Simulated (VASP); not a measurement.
# CuO (P-1) in VASP: further runs, part 2 of 2

VASP 6.6.1. The steps go on from the part before.

## (4) Single point, LDA (10.09 Å³/atom)

This run uses another cell than the first one, of 10.09 Å³/atom.

INCAR

```
PREC = Accurate
ENCUT = 520
EDIFF = 1E-6
ISMEAR = -1
SIGMA = 0.05
LREAL = F
LASPH = T
NELM = 80
ALGO = Normal
ISIF = 2
LWAVE = F
LCHARG = F
NBANDS = 25
```

KPOINTS

```
regular mesh
0
Gamma
  9 9 5
```

POSCAR

```
CuO
1.0
    2.8207191443      0.0000000000      0.0000000000
    0.0382751310      2.8205021813      0.0000000000
    0.0171382374      0.0168928653      5.0706699737
Cu O
2 2
Direct
    0.0000000000      0.5000000000      0.0000000000
    0.5000000000      0.0000000000      0.5000000000
    0.9984239700      0.0016717800      0.7498871000
    0.0015760300      0.9983282200      0.2501129000
```

Potentials or basis: VASP PAW LDA potentials, release 64 (Cu, O).

Command:

```
cat potpaw_LDA.64/Cu/POTCAR potpaw_LDA.64/O/POTCAR > POTCAR
mpirun -np 1 vasp_std > vasp.out
```

Wall time 1.7 min (1 thread of Intel Xeon Platinum 8559C (Emerald Rapids), shared host); peak memory 0.27 GiB.

It converged, with:

- Free energy: -23.3192 eV
- Pressure: 3.7 GPa
- Largest force: 0.013 eV/Å
- Band gap on the k mesh: zero (bands 17 and 18 overlap by 1.01 eV)

Forces on the atoms (eV/Å):
```
Cu   0.000  0.000  0.000
Cu   0.000  0.000  0.000
O    0.003 -0.004  0.012
O   -0.003  0.004 -0.012
```

Stress tensor (GPa, compression positive):
```
 4.08 -0.05  0.01
-0.05  4.00  0.02
 0.01  0.02  3.16
```

Levels at points of the mesh, in eV from the Fermi level:
```tsv
k point	band 14	band 15	band 16	band 17	band 18	band 19	band 20	band 21
(0.00, 0.00, 0.00)	-2.65	-2.55	-2.20	0.71	0.75	1.72	6.23	7.61
```

Caveat: the cell stands under pressure; semilocal functionals often make such compounds metallic where correlation or magnetic order opens a gap, which also shifts bond lengths. With open d or f shells a metallic result of LDA can be an artefact of self-interaction; +U or a hybrid may open a gap.

## (5) Single point, LDA (10.30 Å³/atom)

This run uses another cell than the first one, of 10.30 Å³/atom.

INCAR

```
PREC = Accurate ; ENCUT = 520
EDIFF = 1E-6 ; ISMEAR = -1
SIGMA = 0.05 ; LREAL = F
LASPH = T ; NELM = 80
ALGO = Normal ; ISIF = 2
LWAVE = F ; LCHARG = F
NBANDS = 25
```

KPOINTS is that of step 4.

POSCAR

```
CuO
1.0
    2.8405840181      0.0000000000      0.0000000000
    0.0385446830      2.8403655272      0.0000000000
    0.0172589332      0.0170118330      5.1063800938
Cu O
2 2
Direct
    0.0000000000      0.5000000000      0.0000000000
    0.5000000000      0.0000000000      0.5000000000
    0.9984239700      0.0016717800      0.7498871000
    0.0015760300      0.9983282200      0.2501129000
```

Potentials or basis: VASP PAW LDA potentials, release 64 (Cu, O).

Command:

```
cat potpaw_LDA.64/Cu/POTCAR potpaw_LDA.64/O/POTCAR > POTCAR
mpirun -np 1 vasp_std > vasp.out
```

OUTCAR:

```text
PREC = Accurate
   ENCUT = 520
   EDIFF = 1E-6
   ISMEAR = -1
   LREAL = F
   LASPH = T
   NELM = 80
   ISIF = 2

 ion  position               nearest neighbor table
   1  0.000  0.500  0.000-   3 1.91   4 1.91   3 1.91   4 1.91
   2  0.500  0.000  0.500-   3 1.91   4 1.91   4 1.91   3 1.91
   3  0.998  0.002  0.750-   2 1.91   2 1.91   1 1.91   1 1.91
   4  0.002  0.998  0.250-   2 1.91   2 1.91   1 1.91   1 1.91

  LATTYP: Found a base centered monoclinic cell.
 ALAT       =    10.9666693254
 B/A-ratio  =     0.3638182808
 C/A-ratio  =     0.4656324948
 COS(beta)  =    -0.9295148209

  Lattice vectors:

 A1 = (   2.8233250849,  -0.0170118330,  -5.1063800938)
 A2 = (   0.0212857498,   2.8233536942,  -5.1063800938)
 A3 = (   0.0172589332,   0.0170118330,   5.1063800938)

Analysis of symmetry for initial positions (statically):
=====================================================================
 Subroutine PRICEL returns:
 Original cell was already a primitive cell.

 Routine SETGRP: Setting up the symmetry group for a
 base centered monoclinic supercell.

[... 167 lines left out ...]

  energy without entropy =      -23.30991481  energy(sigma->0) =      -23.31938168

 E-fermi :   5.4706     XC(G=0): -12.2602

 val. band max:        5.4623334780   @ k =   0.4444   0.4444   0.4000
 cond. band min:       5.5007226912   @ k =  -0.1111   0.2222   0.0000
 fundamental gap:      0.0383892132
 Fermi energy:         5.4705679897

 k-point     1 :       0.0000    0.0000    0.0000
  band No.  band energies     occupation
      1     -14.6119      2.00000
      2     -13.1265      2.00000
      3      -3.3650      2.00000
      4      -0.4127      2.00000
      5      -0.3832      2.00000
      6       1.3328      2.00000
[... 661 lines left out ...]
     24      17.8424      0.00000
     25      21.4418      0.00000

 [... further k-points ...]

------------------------ aborting loop because EDIFF is reached ----------------------------------------

  FORCE on cell =-STRESS in cart. coord.  units (eV):
  Direction    XX          YY          ZZ          XY          YZ          ZX
  --------------------------------------------------------------------------------------
  -------------------------------------------------------------------------------------
  Total        0.0987410      0.0823556     -0.5752273     -0.0208983      0.0016891     -0.0022543
  in kB        3.8398398      3.2026458    -22.3694371     -0.8126941      0.0656853     -0.0876654
  external PRESSURE =      -5.1089839 kB  Pullay stress =       0.0000000 kB

 VOLUME and BASIS-vectors are now :
 -----------------------------------------------------------------------------
  energy-cutoff  :      520.00
  volume of cell :       41.20
      direct lattice vectors                 reciprocal lattice vectors
     2.840584018  0.000000000  0.000000000     0.352040282 -0.004777301 -0.001173937
     0.038544683  2.840365527  0.000000000     0.000000000  0.352067363 -0.001172907
     0.017258933  0.017011833  5.106380094     0.000000000  0.000000000  0.195833444

 POSITION                                       TOTAL-FORCE (eV/Angst)
 -----------------------------------------------------------------------------------
      0.01927      1.42018      0.00000         0.000000     -0.000000      0.000000
      1.42892      0.00851      2.55319        -0.000000      0.000000      0.000000
      2.84911      0.01751      3.82921         0.004252     -0.005899      0.011540
      0.04727      2.83987      1.27717        -0.004252      0.005899     -0.011540
 -----------------------------------------------------------------------------------
    total drift:                                0.000000     -0.000000     -0.000000

  FREE ENERGIE OF THE ION-ELECTRON SYSTEM (eV)
  ---------------------------------------------------
  free  energy   TOTEN  =       -23.3288485517 eV

  energy  without entropy=      -23.3099148070  energy(sigma->0) =      -23.31938168
```

OSZICAR:

```text
N       E                     dE             d eps       ncg     rms          rms(c)
DAV:   1     0.290308665614E+03    0.29031E+03   -0.16362E+04 10792   0.218E+03
DAV:   2     0.742957368716E+01   -0.28288E+03   -0.26127E+03 10254   0.397E+02
DAV:   3    -0.282856052815E+02   -0.35715E+02   -0.33835E+02 13051   0.157E+02
DAV:   4    -0.294750510592E+02   -0.11894E+01   -0.11835E+01 12574   0.305E+01
DAV:   5    -0.294958282915E+02   -0.20777E-01   -0.20768E-01 13447   0.361E+00    0.177E+01
DAV:   6    -0.269452097037E+02    0.25506E+01   -0.37380E+01 14638   0.162E+02    0.132E+01
DAV:   7    -0.233027680538E+02    0.36424E+01   -0.10353E+01 12383   0.121E+02    0.252E+00
DAV:   8    -0.233839348833E+02   -0.81167E-01   -0.14865E+00 11078   0.838E+00    0.163E+00
DAV:   9    -0.233412865418E+02    0.42648E-01   -0.91109E-02 16198   0.101E+01    0.107E+00
DAV:  10    -0.233338847538E+02    0.74018E-02   -0.63904E-02 16090   0.724E+00    0.507E-01
DAV:  11    -0.233299749192E+02    0.39098E-02   -0.65602E-03 16239   0.149E+00    0.305E-01
DAV:  12    -0.233288734028E+02    0.11015E-02   -0.46638E-03 15638   0.907E-01    0.682E-02
DAV:  13    -0.233288622854E+02    0.11117E-04   -0.33652E-04 15795   0.420E-01    0.410E-02
DAV:  14    -0.233288521249E+02    0.10161E-04   -0.27808E-05 15647   0.100E-01    0.145E-02
DAV:  15    -0.233288487864E+02    0.33385E-05   -0.87762E-06 15014   0.360E-02    0.487E-03
DAV:  16    -0.233288485517E+02    0.23472E-06   -0.12116E-06  6294   0.249E-02
   1 F= -.23328849E+02 E0= -.23319382E+02  d E =-.189337E-01
```

stdout:

```text
POSCAR found type information on POSCAR CuO
 POSCAR found :  2 types and       4 ions
 scaLAPACK will be used
 LDA part: xc-table for (Slater(with rela. corr.)+CA(PZ))
 , standard interpolation
 POSCAR, INCAR and KPOINTS ok, starting setup
 FFT: planning ... GRIDC
 FFT: planning ... GRID_SOFT
 FFT: planning ... GRID
 WAVECAR not read
 entering main loop
```

Wall time 1.8 min (1 thread of Intel Xeon Platinum 8559C (Emerald Rapids), shared host); peak memory 0.27 GiB.

What came out:

```yaml
Free_energy: -23.3288 eV
Pressure: -0.5 GPa
Largest_force: 0.014 eV/Å
Band_gap_on_the_k_mesh: zero (bands 17 and 18 overlap by 0.99 eV)
```

Forces on the atoms (eV/Å):
```
Cu   0.000  0.000  0.000
Cu   0.000  0.000  0.000
O    0.004 -0.006  0.012
O   -0.004  0.006 -0.012
```

Levels at points of the mesh, in eV from the Fermi level:
```tsv
k point	band 14	band 15	band 16	band 17	band 18	band 19	band 20	band 21
(0.00, 0.00, 0.00)	-2.56	-2.47	-2.13	0.70	0.74	1.66	6.21	7.50
```

Caveat: semilocal functionals often make such compounds metallic where correlation or magnetic order opens a gap, which also shifts bond lengths.

## (6) Single point, LDA (10.51 Å³/atom)

This run uses another cell than the first one, of 10.51 Å³/atom.

INCAR

```
SYSTEM = CuO
PREC = Accurate ; ENCUT = 520
EDIFF = 1E-6 ; ISMEAR = -1
SIGMA = 0.05 ; LREAL = .False.
LASPH = .True. ; NELM = 80
ALGO = Normal ; ISIF = 2
LWAVE = .False. ; LCHARG = .False.
GGA = CA ; NBANDS = 25
```

KPOINTS

```
regular mesh
0
Gamma
  9 9 5
  0 0 0
```

POSCAR

```
CuO
1.0
    2.8601748718      0.0000000000      0.0000000000
    0.0388105168      2.8599548740      0.0000000000
    0.0173779641      0.0171291597      5.1415976211
Cu O
2 2
Direct
    0.0000000000      0.5000000000      0.0000000000
    0.5000000000      0.0000000000      0.5000000000
    0.9984239700      0.0016717800      0.7498871000
    0.0015760300      0.9983282200      0.2501129000
```

Potentials or basis: VASP PAW LDA potentials, release 64 (Cu, O).

Command:

```
cat potpaw_LDA.64/Cu/POTCAR potpaw_LDA.64/O/POTCAR > POTCAR
mpirun -np 1 vasp_std > vasp.out
```

It took 2 min on 1 thread of Intel Xeon Platinum 8559C (Emerald Rapids), shared host; peak memory 0.28 GiB.

The run converged. Its results:

```yaml
Free_energy: -23.3170 eV
Pressure: -4.3 GPa
Largest_force: 0.014 eV/Å
Band_gap_on_the_k_mesh: zero (bands 17 and 18 overlap by 0.97 eV)
```

Forces on the atoms (eV/Å):
```
Cu   0.000  0.000  0.000
Cu   0.000  0.000  0.000
O    0.006 -0.007  0.011
O   -0.006  0.007 -0.011
```

Stress tensor (GPa, compression positive):
```
-2.89 -0.11 -0.02
-0.11 -2.94 -0.01
-0.02 -0.01 -7.02
```

Levels at points of the mesh, in eV from the Fermi level:
```csv
k point,band 15,band 16,band 17,band 18,band 19,band 20
"(0.00, 0.00, 0.00)",-2.40,-2.07,0.69,0.73,1.60,6.19
```

Caveat: the cell stands under tension; semilocal functionals often make such compounds metallic where correlation or magnetic order opens a gap, which also shifts bond lengths. With open d or f shells a metallic result of LDA can be an artefact of self-interaction; +U or a hybrid may open a gap.

## (7) Summary

| task | level | potentials or basis | cell | cutoff (eV) | gap on the mesh (eV) | pressure (GPa) | largest force (eV/Å) |
| --- | --- | --- | --- | --- | --- | --- | --- |
| relaxation of cell and atoms | PBE+D3(BJ) | VASP PAW PBE potentials, release 64 (Cu, O) | relaxed from a = 2.880, b = 2.880, c = 5.176 Å, angles 89.8, 89.8, 89.2°, 4 atoms | 600 | none | 0.0 | - |
| single point | PBEsol | VASP PAW PBE potentials, release 64 (Cu_sv_GW, O_h) | a = 2.880, b = 2.880, c = 5.176 Å, angles 89.8, 89.8, 89.2°, 4 atoms | 1340 | none | -2.2 | 0.01 |
| single point | LDA | VASP PAW LDA potentials, release 64 (Cu, O) | a = 2.821, b = 2.821, c = 5.071 Å, angles 89.8, 89.8, 89.2°, 4 atoms | 520 | none | 3.7 | 0.01 |
| single point | LDA | VASP PAW LDA potentials, release 64 (Cu, O) | a = 2.841, b = 2.841, c = 5.106 Å, angles 89.8, 89.8, 89.2°, 4 atoms | 520 | none | -0.5 | 0.01 |
| single point | LDA | VASP PAW LDA potentials, release 64 (Cu, O) | a = 2.860, b = 2.860, c = 5.142 Å, angles 89.8, 89.8, 89.2°, 4 atoms | 520 | none | -4.3 | 0.01 |

Alike in all rows: no spin polarisation; k mesh 9 × 9 × 5; smearing fermi-dirac 0.05 eV.

Caveats: semilocal functionals often make such compounds metallic where correlation or magnetic order opens a gap, which also shifts bond lengths; the PAW data sets were made with another functional, which shifts forces and pressure a little (at least some runs); the cell stands under pressure (at least some runs); the cell stands under tension (at least some runs).

Absolute energies hang on the potentials; compare differences alone.

The gap in the log of VASP goes by the Fermi energy; the results here count the filled bands.